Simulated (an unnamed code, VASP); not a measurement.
Two plane-wave programs on CsB

File INCAR:

```
PREC = Accurate
ENCUT = 500
EDIFF = 1E-6
ISMEAR = 0
SIGMA = 0.1
LREAL = False
LASPH = True
NELM = 120
ALGO = Normal
ISIF = 2
LWAVE = False
LCHARG = False
GGA = PE
NBANDS = 13
GGA_COMPAT = False
```

KPOINTS

```
Automatic mesh
0
Gamma
  12 12 14
```

POSCAR

```
CsB
1.0
    4.5157409270      0.0000000000      0.0000000000
   -2.2578704635      3.9107463597      0.0000000000
    0.0000000000      0.0000000000      4.2987790241
Cs B
1 1
Direct
    0.6666666667      0.3333333333      0.5000000000
    0.3333333333      0.6666666667      0.0000000000
```

Input for the unnamed code:

```yaml
crystal:
  lattice:
    - [4.515740927, 0.0, 0.0]
    - [-2.2578704635, 3.9107463597, 0.0]
    - [0.0, 0.0, 4.2987790241]
  atoms:
    - { symbol: Cs, position: [0.6666666667, 0.3333333333, 0.5] }
    - { symbol: B, position: [0.3333333333, 0.6666666667, 0.0] }
basis:
  ecutwfc: 420
kpoints:
  mp_grid: { grid: [12, 12, 14] }
hamiltonian:
  xc: pbe
scf:
  occupations: { method: gaussian, width: 0.1 }
  mixing: { preconditioner: ldos }
output:
  forces: true
  eigenvalues: true
  stress: true
```

Alike in both runs: task single point; functional PBE; k mesh 12 × 12 × 14; occupations gaussian, width 0.1 eV; no spin polarisation.

|  | VASP | unnamed code |
| --- | --- | --- |
| version | VASP 6.6.1 | unnamed code |
| potentials or method | VASP PAW PBE potentials, release 64 (Cs_sv, B) | scalar-relativistic, plane waves, PAW |
| plane-wave cutoff (eV) | 500 | 420 |
| valence electrons in the cell | 12 | 12 |

```tsv
	VASP	unnamed code	unnamed code less VASP
gap on the k mesh at the Fermi level (eV)	none	none	-
pressure (GPa)	0.1	0.0	-0.04
```

A gap of «none» marks a metal or a gap that the smearing closes.

Spin-orbit coupling is off throughout.

How long it took:

- unnamed code: 9.8 s of wall time on 1 thread of an Arm Neoverse V2, started by `dft run input.yaml --threads 1 --pin off --max-ram 2048MiB --backend cpu --events-out ev --progress --plain --runs-dir out`.

Each run was timed once on a shared host, so it is rough. A run may also have computed things that aren't shown. The unnamed code was a development build.
